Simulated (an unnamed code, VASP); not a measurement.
## Two plane-wave programs on MgSe

File INCAR:

```
PREC     = Accurate       # precision mode
ENCUT    = 600            # plane-wave cutoff, eV
EDIFF    = 1E-6           # SCF threshold, eV
ISMEAR   = 0              # smearing method
SIGMA    = 0.02           # smearing width, eV
LREAL    = F              # projectors in reciprocal space
LASPH    = T              # aspherical terms in the spheres
NELM     = 120            # most SCF steps
ALGO     = Normal         # electronic algorithm
ISIF     = 2              # what is computed and relaxed
LWAVE    = F              # write WAVECAR
LCHARG   = F              # write CHGCAR
GGA      = PE             # functional
NBANDS   = 11             # bands
GGA_COMPAT= F
```

Contents of KPOINTS:

```
regular mesh
0
Gamma
  8 8 8
```

The input POSCAR:

```
MgSe
1.0
    0.0000000000      2.9672187926      2.9672187926
    2.9672187926      0.0000000000      2.9672187926
    2.9672187926      2.9672187926      0.0000000000
Mg Se
1 1
Direct
    0.0000000000      0.0000000000      0.0000000000
    0.2500000000      0.2500000000      0.2500000000
```

Input for the unnamed code:

```yaml
crystal:
  lattice:
    - [0.0, 2.9672187926, 2.9672187926]
    - [2.9672187926, 0.0, 2.9672187926]
    - [2.9672187926, 2.9672187926, 0.0]
  atoms:
    - { symbol: Mg, position: [0.0, 0.0, 0.0] }
    - { symbol: Se, position: [0.25, 0.25, 0.25] }
basis:
  ecutwfc: 420
kpoints:
  mp_grid: { grid: [8, 8, 8] }
hamiltonian:
  xc: pbe
scf:
  occupations: { method: gaussian, width: 0.02 }
output:
  forces: true
  stress: true
  eigenvalues: true
```

Alike in both runs: task single point; functional PBE; k mesh 8 × 8 × 8; occupations gaussian, width 0.02 eV; no spin polarisation.

|  | VASP | unnamed code |
| --- | --- | --- |
| version | VASP 6.6.1 | unnamed code |
| potentials or method | VASP PAW PBE potentials, release 64 (Mg, Se), cutoff 600 eV | scalar-relativistic, plane waves, PAW |
| valence electrons in the cell | 8 | 26 |

VASP gave:

```
gap on the k mesh at the Fermi level (eV) : 2.67
least direct gap on the mesh (eV)         : 2.67
pressure (GPa)                            : 1.4
```

Which values does the unnamed code return?

gap on the k mesh at the Fermi level (eV): 2.67; least direct gap on the mesh (eV): 2.67; pressure (GPa): 1.5.

The functional is the same, so the differences come from potentials, cutoffs and numerics. VASP's potentials hold 8 valence electrons a cell and the unnamed code's 26, so a difference there can come from the potentials and not from the codes.

Run times:

|  | unnamed code | VASP |
| --- | --- | --- |
| wall time | 1.4 s | not given |
| run on | 1 thread | 1 core |
| processor | Intel Xeon Platinum 8488C (Sapphire Rapids) | AMD EPYC 9R45 (Zen 5) |
| launch command | `dft run input.yaml --threads 1 --pin off --max-ram 2560MiB --backend cpu --events-out ev --progress --plain --runs-dir out` | `mpirun -np 1 vasp_std > vasp.out` |

Each time is that of a single run on a shared host, so it is rough. A run may also have computed things that aren't shown. The unnamed code was a development build. These times show the scale of the cost.
